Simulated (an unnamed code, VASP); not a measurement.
**TiGe4 in VASP and in the unnamed code**

The input INCAR:

```
SYSTEM = TiGe4
  PREC = Accurate
  ENCUT = 600
  EDIFF = 1E-7
  ISMEAR = 0
  SIGMA = 0.1
  LREAL = .False.
  LASPH = .True.
  NELM = 100
  ALGO = Normal
  ISIF = 3
  LWAVE = .False.
  LCHARG = .False.
  GGA = PE
  IBRION = 2
  NSW = 90
  EDIFFG = -0.04
```

The input KPOINTS:

```
regular mesh
0
Gamma
  4 4 4
  0 0 0
```

File POSCAR:

```
TiGe4
1.0
    4.6380656500      0.0000000000      0.0000000000
    0.0000000000      4.6380656500      0.0000000000
    0.0000000000      0.0000000000      4.6380656500
Ti Ge
1 4
Direct
    0.0000000000      0.0000000000      0.0000000000
    0.2500000000      0.2500000000      0.2500000000
    0.7500000000      0.7500000000      0.2500000000
    0.2500000000      0.7500000000      0.7500000000
    0.7500000000      0.2500000000      0.7500000000
```

Input for the unnamed code:

```yaml
crystal:
  lattice:
    - [4.63806565, 0.0, 0.0]
    - [0.0, 4.63806565, 0.0]
    - [0.0, 0.0, 4.63806565]
  atoms:
    - { symbol: Ti, position: [0.0, 0.0, 0.0] }
    - { symbol: Ge, position: [0.25, 0.25, 0.25] }
    - { symbol: Ge, position: [0.75, 0.75, 0.25] }
    - { symbol: Ge, position: [0.25, 0.75, 0.75] }
    - { symbol: Ge, position: [0.75, 0.25, 0.75] }
basis:
  ecutwfc: 420
kpoints:
  mp_grid: { grid: [4, 4, 4] }
hamiltonian:
  xc: pbe
scf:
  occupations: { method: gaussian, width: 0.1 }
  lower_state_search: "off"
output:
  forces: true
  stress: true
  eigenvalues: true
relax:
  adjacent_minimum: "off"
  f_tol: 0.04
  max_steps: 70
  cell: { stress_tol: 0.4 }
```

Change from the starting cell: species swapped into the SnI4 type (P-43m, No. 215).

Alike in both runs: task relaxation of cell and atoms; functional PBE; k mesh 4 × 4 × 4; occupations gaussian, width 0.1 eV; no spin polarisation.

|  | VASP | unnamed code |
| --- | --- | --- |
| version | VASP 6.6.1 | unnamed code |
| potentials or method | VASP PAW PBE potentials, release 64 (Ti_sv, Ge_d) | scalar-relativistic, plane waves, PAW |
| plane-wave cutoff (eV) | 600 | 420 |
| valence electrons in the cell | 68 | 68 |

|  | VASP | unnamed code | unnamed code less VASP |
| --- | --- | --- | --- |
| gap on the k mesh at the Fermi level, each at its own relaxed structure (eV) | none | none | - |
| relaxed volume (Å³/atom) | 21.95 | 21.93 | -0.024 |
| relaxed length of the cell vector where the two differ most in proportion (Å) | 4.788 | 4.786 | -0.0017 |

A gap of «none» marks a metal or a gap that the smearing closes.

Time and hardware:

|  | VASP | unnamed code |
| --- | --- | --- |
| wall time | not given | 60 s |
| run on | 1 core | 1 thread |
| processor | Intel Xeon 6975P-C (Granite Rapids) | Intel Xeon at 2.5 GHz (Skylake/Cascade Lake) |
| launch command | `mpirun -np 1 vasp_std > vasp.out` | `dft run input.yaml --threads 1 --pin off --max-ram 2560MiB --backend cpu --events-out ev --progress --plain --runs-dir out` |

Each run was timed once on a shared host, so it is rough. The unnamed code's time covers its whole relaxation, of 7 steps. The unnamed code was a development build. These times show the scale of the cost.
